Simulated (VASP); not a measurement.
# GaP (F-43m) in VASP: a series of runs

GaP is run at these levels: LDA; tasks: relaxation of cell and atoms, single point.

Program: VASP 6.6.1. These are calculated values, not measurements. Logs are shortened: lines on timing, memory, paths and dates and some standing lists are left out, and cuts for length are marked.

### 1 The cell of the first run

Symmetry: F-43m, No. 216, cubic system. The conventional cell has a = 5.218 Å, b = 5.218 Å, c = 5.218 Å, α = 90.00°, β = 90.00°, γ = 90.00°. Ga (site symmetry -43m) has 4 P at 2.26 Å within 3.0 Å. P (site symmetry -43m) has 4 Ga at 2.26 Å within 3.0 Å.

### 2 Relaxation of cell and atoms, LDA, target pressure 22 GPa, at which the enthalpy is minimised

The input, INCAR:

```
SYSTEM = GaP
ALGO = Normal
EDIFF = 1E-7
EDIFFG = -0.001
ENCUT = 500
GGA = CA
GGA_COMPAT = .FALSE.
IBRION = 2
ISIF = 3
ISMEAR = 0
LASPH = .TRUE.
LCHARG = .FALSE.
LREAL = .FALSE.
LWAVE = .FALSE.
NELM = 120
NELMIN = 4
NSW = 80
PREC = Accurate
PSTRESS = 220.0
SIGMA = 0.01
```

The input, KPOINTS:

```
k-points
0
G
  10 10 10
  0 0 0
```

The input, POSCAR:

```
GaP
1.0
    0.0000000000      2.6087779752      2.6087779752
    2.6087779752      0.0000000000      2.6087779752
    2.6087779752      2.6087779752      0.0000000000
Ga P
1 1
Direct
    0.0000000000      0.0000000000      0.0000000000
    0.7500000000      0.7500000000      0.7500000000
```

Potentials or basis: VASP PAW LDA potentials, release 64 (Ga_d, P).

On the command line:

```console
$ cat potpaw_LDA.64/Ga_d/POTCAR potpaw_LDA.64/P/POTCAR > POTCAR
$ mpirun -np 1 vasp_std > vasp.out
```

OUTCAR:

```text
SYSTEM = GaP
   EDIFF = 1E-7
   EDIFFG = -0.001
   ENCUT = 500
   GGA = CA
   IBRION = 2
   ISIF = 3
   ISMEAR = 0
   LASPH = .TRUE.
   LREAL = .FALSE.
   NELM = 120
   NELMIN = 4
   NSW = 80
   PREC = Accurate
   PSTRESS = 220.0

 ion  position               nearest neighbor table
   1  0.000  0.000  0.000-   2 2.26   2 2.26   2 2.26   2 2.26
   2  0.750  0.750  0.750-   1 2.26   1 2.26   1 2.26   1 2.26

  LATTYP: Found a face centered cubic cell.
 ALAT       =     5.2175559504

  Lattice vectors:

 A1 = (   0.0000000000,   2.6087779752,   2.6087779752)
 A2 = (   2.6087779752,   0.0000000000,   2.6087779752)
 A3 = (   2.6087779752,   2.6087779752,   0.0000000000)

Analysis of symmetry for initial positions (statically):
=====================================================================
 Subroutine PRICEL returns:
 Original cell was already a primitive cell.

 Routine SETGRP: Setting up the symmetry group for a
 face centered cubic supercell.

 Subroutine GETGRP returns: Found 24 space group operations
 (whereof 24 operations were pure point group operations)
 out of a pool of 48 trial point group operations.

The static configuration has the point symmetry T_d .

Analysis of symmetry for dynamics (positions and initial velocities):
=====================================================================
 Subroutine PRICEL returns:
 Original cell was already a primitive cell.

 Routine SETGRP: Setting up the symmetry group for a
 face centered cubic supercell.

 Subroutine GETGRP returns: Found 24 space group operations
 (whereof 24 operations were pure point group operations)
 out of a pool of 48 trial point group operations.

The dynamic configuration has the point symmetry T_d .

 Subroutine INISYM returns: Found 24 space group operations
 (whereof 24 operations are pure point group operations),
 and found     1 'primitive' translations

----------------------------------------------------------------------------------------

                                     Primitive cell

  volume of cell :      35.5092

  direct lattice vectors                    reciprocal lattice vectors
     0.000000000  2.608777975  2.608777975    -0.191660618  0.191660618  0.191660618
     2.608777975  0.000000000  2.608777975     0.191660618 -0.191660618  0.191660618
     2.608777975  2.608777975  0.000000000     0.191660618  0.191660618 -0.191660618

  length of vectors
     3.689369194  3.689369194  3.689369194     0.331965929  0.331965929  0.331965929

  position of ions in fractional coordinates (direct lattice)
     0.000000000  0.000000000  0.000000000
     0.750000000  0.750000000  0.750000000

  ion indices of the primitive-cell ions
   primitive index   ion index
                 1           1
                 2           2

----------------------------------------------------------------------------------------

 KPOINTS: k-points

Automatic generation of k-mesh.
 Grid dimensions read from file:
 generate k-points for:   10   10   10

 Generating k-lattice:

  Cartesian coordinates                     Fractional coordinates (reciprocal lattice)
    -0.019166062  0.019166062  0.019166062     0.100000000  0.000000000  0.000000000
     0.019166062 -0.019166062  0.019166062     0.000000000  0.100000000  0.000000000
     0.019166062  0.019166062 -0.019166062     0.000000000  0.000000000  0.100000000

  Length of vectors
     0.033196593  0.033196593  0.033196593

  Shift w.r.t. Gamma in fractional coordinates (k-lattice)
     0.000000000  0.000000000  0.000000000

 Subroutine IBZKPT returns following result:
 ===========================================

 Found     47 irreducible k-points:

 Following reciprocal coordinates:
            Coordinates               Weight
  0.000000  0.000000  0.000000      1.000000
  0.100000  0.000000  0.000000      8.000000
  0.200000  0.000000  0.000000      8.000000
  0.300000  0.000000  0.000000      8.000000
  0.400000  0.000000  0.000000      8.000000
  0.500000  0.000000  0.000000      4.000000
[... 16 lines left out ...]
  0.300000  0.300000  0.000000      6.000000
  0.400000  0.300000  0.000000     24.000000
 [... further k-points ...]
   k-points           NKPTS =     47   k-points in BZ     NKDIM =     47   number of bands    NBANDS=     13
   number of dos      NEDOS =    301   number of ions     NIONS =      2
   total plane-waves  NPLWV =  21952
   dimension x,y,z NGX =    28 NGY =   28 NGZ =   28
   dimension x,y,z NGXF=    56 NGYF=   56 NGZF=   56
   ions per type =               1   1
   NGX,Y,Z   is equivalent  to a cutoff of  12.62, 12.62, 12.62 a.u.
   NGXF,Y,Z  is equivalent  to a cutoff of  25.23, 25.23, 25.23 a.u.
 SYSTEM =  GaP
   PREC   = accura    normal or accurate (medium, high low for compatibility)
   ISTART =      0    job   : 0-new  1-cont  2-samecut
   ICHARG =      2    charge: 1-file 2-atom 10-const
   ISPIN  =      1    spin polarized calculation?
   LNONCOLLINEAR =      F non collinear calculations
[... 48 lines left out ...]
  ---------------------------------------------------
  ext. energy  EPLUGINS =         0.00000000
  ---------------------------------------------------
  free energy    TOTEN  =       -10.33435117 eV

  energy without entropy =      -10.33435117  energy(sigma->0) =      -10.33435117

------------------------ aborting loop because EDIFF is reached ----------------------------------------

  FORCE on cell =-STRESS in cart. coord.  units (eV):
  Direction    XX          YY          ZZ          XY          YZ          ZX
  --------------------------------------------------------------------------------------
  -------------------------------------------------------------------------------------
  Total        2.4684209      2.4684209      2.4684209     -0.0000000      0.0000000     -0.0000000
  in kB      111.3751842    111.3751842    111.3751842     -0.0000000      0.0000000     -0.0000000
  external PRESSURE =    -108.6248158 kB  Pullay stress =     220.0000000 kB

 VOLUME and BASIS-vectors are now :
 -----------------------------------------------------------------------------
  energy-cutoff  :      500.00
  volume of cell :       35.51
      direct lattice vectors                 reciprocal lattice vectors
     0.000000000  2.608777975  2.608777975    -0.191660618  0.191660618  0.191660618
     2.608777975  0.000000000  2.608777975     0.191660618 -0.191660618  0.191660618
     2.608777975  2.608777975  0.000000000     0.191660618  0.191660618 -0.191660618
[... 274 lines left out ...]
  FREE ENERGIE OF THE ION-ELECTRON SYSTEM (eV)
  ---------------------------------------------------
  free  energy   TOTEN  =       -10.0924914359 eV

  energy  without entropy=      -10.0924914359  energy(sigma->0) =      -10.09249144

  enthalpy is  TOTEN    =        -5.5438410099 eV   P V=        4.5486504260

--------------------------------------- Ionic step        9  -------------------------------------------

 number of electron      17.9999991 magnetization

 Free energy of the ion-electron system (eV)
  ---------------------------------------------------
  ext. energy  EPLUGINS =         0.00000000
  ---------------------------------------------------
  free energy    TOTEN  =       -10.09220332 eV

  energy without entropy =      -10.09220332  energy(sigma->0) =      -10.09220332

 E-fermi :   6.8863     XC(G=0): -11.0886

 val. band max:        6.8152650233   @ k =   0.0000   0.0000   0.0000
 cond. band min:       7.8417588476   @ k =   0.5000   0.5000   0.0000
 fundamental gap:      1.0264938243
 Fermi energy:         6.8862981882

 k-point     1 :       0.0000    0.0000    0.0000
  band No.  band energies     occupation
      1      -8.4130      2.00000
      2      -8.4130      2.00000
      3      -8.4130      2.00000
      4      -8.2378      2.00000
      5      -8.2378      2.00000
      6      -7.3961      2.00000
      7       6.8153      2.00000
      8       6.8153      2.00000
      9       6.8153      2.00000
     10      10.1673      0.00000
     11      10.4853      0.00000
     12      10.4853      0.00000
     13      10.4853      0.00000

 k-point     2 :       0.1000    0.0000    0.0000
  band No.  band energies     occupation
      1      -8.4379      2.00000
      2      -8.4073      2.00000
      3      -8.4073      2.00000
      4      -8.2380      2.00000
      5      -8.2380      2.00000
      6      -7.2226      2.00000
      7       5.5450      2.00000
      8       6.5955      2.00000
      9       6.5955      2.00000
     10      10.1260      0.00000
     11      10.7995      0.00000
[... 339 lines left out ...]
 k-point    24 :       0.4000    0.3000    0.0000
  band No.  band energies     occupation
      1      -8.5876      2.00000
      2      -8.3262      2.00000
      3      -8.3207      2.00000
      4      -8.2928      2.00000
      5      -8.2065      2.00000
      6      -4.8358      2.00000
      7       0.8257      2.00000
      8       3.4031      2.00000
      9       3.8651      2.00000
     10       8.4088      0.00000
     11       9.7024      0.00000
     12      15.2444      0.00000
     13      15.5339      0.00000

 [... further k-points ...]
[... 5 lines left out ...]
  --------------------------------------------------------------------------------------
  -------------------------------------------------------------------------------------
  Total        4.5482965      4.5482965      4.5482965      0.0000000      0.0000000     -0.0000000
  in kB      219.9968252    219.9968252    219.9968252      0.0000000      0.0000000     -0.0000000
  external PRESSURE =      -0.0031748 kB  Pullay stress =     220.0000000 kB

 VOLUME and BASIS-vectors are now :
 -----------------------------------------------------------------------------
  energy-cutoff  :      500.00
  volume of cell :       33.12
      direct lattice vectors                 reciprocal lattice vectors
    -0.000000000  2.549006724  2.549006724    -0.196154838  0.196154838  0.196154838
     2.549006724 -0.000000000  2.549006724     0.196154838 -0.196154838  0.196154838
     2.549006724  2.549006724  0.000000000     0.196154838  0.196154838 -0.196154838

 POSITION                                       TOTAL-FORCE (eV/Angst)
 -----------------------------------------------------------------------------------
      0.00000      0.00000      0.00000         0.000000      0.000000      0.000000
      3.82351      3.82351      3.82351        -0.000000     -0.000000     -0.000000
 -----------------------------------------------------------------------------------
    total drift:                               -0.000001     -0.000001     -0.000001

  FREE ENERGIE OF THE ION-ELECTRON SYSTEM (eV)
  ---------------------------------------------------
  free  energy   TOTEN  =       -10.0922033210 eV

  energy  without entropy=      -10.0922033210  energy(sigma->0) =      -10.09220332

  enthalpy is  TOTEN    =        -5.5438411643 eV   P V=        4.5483621567

 reached required accuracy - stopping structural energy minimisation
```

Wall time 90 s (1 thread of Intel Xeon 8259CL, shared host); peak memory 0.16 GiB.

Results:

```
Free energy                                                : -10.0922 eV
Relaxed volume                                             : 16.56 Å³/atom
Relaxed cell                                               : a = 3.605 Å, b = 3.605 Å, c = 3.605 Å, α = 60.00°, β = 60.00°, γ = 60.00°
Space group after relaxing (to 0.1 Å)                      : F-43m (No. 216)
Energy change on relaxing (the run minimises the enthalpy) : +121.1 meV/atom
Ionic steps                                                : 9
Pressure after relaxing                                    : 22.0 GPa
Band gap on the k mesh                                     : 1.03 eV (least direct gap 3.35 eV)
```

Step by step:
```csv
step,energy change (eV),largest force (eV/Å),pressure (GPa),volume (Å³)
1,0.0000,0.0000,11.14,35.51
2,0.9509,0.0000,45.78,29.68
3,0.2323,0.0000,21.61,33.20
4,0.2412,0.0000,21.98,33.13
5,0.2477,0.0000,22.22,33.08
6,0.2344,0.0000,21.69,33.18
7,0.2423,0.0000,22.02,33.12
8,0.2419,0.0000,21.97,33.13
9,0.2421,0.0000,22.00,33.12
```

Final structure:
```xyz
2
Lattice="0.0000 2.5490 2.5490 2.5490 0.0000 2.5490 2.5490 2.5490 0.0000" Properties=species:S:1:pos:R:3 pbc="T T T"
Ga    0.0000    0.0000    0.0000
P     3.8235    3.8235    3.8235
```

Levels at points of the mesh, in eV from the valence-band top:
| k point | band 6 | band 7 | band 8 | band 9 | band 10 | band 11 | band 12 | band 13 |
| --- | --- | --- | --- | --- | --- | --- | --- | --- |
| (0.00, 0.00, 0.00) | -14.21 | 0.00 | 0.00 | 0.00 | 3.35 | 3.67 | 3.67 | 3.67 |
| (0.50, 0.00, 0.00) | -11.38 | -8.03 | -1.46 | -1.46 | 2.14 | 4.50 | 4.50 | 8.31 |
| (0.50, 0.50, 0.00) | -10.19 | -7.90 | -3.50 | -3.50 | 1.03 | 1.38 | 11.95 | 11.95 |

Caveat: the cell is relaxed towards a set pressure, so the run minimises the enthalpy, not the energy.

(Continued in part 2 of 2.)
